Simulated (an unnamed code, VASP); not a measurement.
## Two plane-wave programs on Ba3Co

```
Ba Co
1.0
     5.50536    0.00000    0.00000
     0.00000    5.50536    0.00000
     0.00000    0.00000    5.50536
Ba Co
3 1
Direct
  0.00000 0.50000 0.50000
  0.50000 0.00000 0.50000
  0.50000 0.50000 0.00000
  0.00000 0.00000 0.00000
```

Alike in both runs: functional PBE; k mesh 4 × 4 × 4; occupations gaussian, width 0.1 eV; collinear spin.

The unnamed code relaxed the structure, and its values are those at the end. VASP's run is a single point on that final structure, the one shown.

|  | VASP | unnamed code |
| --- | --- | --- |
| version | VASP 6.6.1 | unnamed code |
| potentials or method | VASP PAW PBE potentials, release 64 (Ba_sv, Co) | scalar-relativistic, plane waves, PAW |
| plane-wave cutoff (eV) | 520 | 420 |
| valence electrons in the cell | 39 | 47 |

The unnamed code gave:

| Property | Result |
| --- | --- |
| gap on the k mesh at the Fermi level (eV) | none |
| pressure (GPa) | 0.2 |
| net moment per atom (μB) | 0.21 |
| size of the moment on the site where the two differ most (μB) | 1.80 |

Task: Which values does VASP return?

Result: gap on the k mesh at the Fermi level (eV): none; pressure (GPa): -0.8; net moment per atom (μB): 0.00; size of the moment on the site where the two differ most (μB): 0.00.

The net moments are unlike, so the other rows may belong to different states. Site moments also hang on the region over which each program counts them. A gap of «none» marks a metal or a gap that the smearing closes. VASP's potentials hold 39 valence electrons a cell and the unnamed code's 47, so a difference there can come from the potentials and not from the codes.

Spin-orbit coupling is off throughout.

Run times:

|  | unnamed code | VASP |
| --- | --- | --- |
| wall time | 94 s | not given |
| run on | 1 thread | 1 core |
| processor | Arm Neoverse V1 | Intel Xeon Platinum 8375C (Ice Lake) |
| launch command | `dft run input.yaml --threads 1 --pin off --max-ram 2560MiB --backend cpu --events-out ev --progress --plain --runs-dir out` | `mpirun -np 1 vasp_std > vasp.out` |

Each time is that of a single run on a host shared with other jobs, which can slow it. The unnamed code's time covers its whole relaxation, of 7 steps. The unnamed code was a development build.
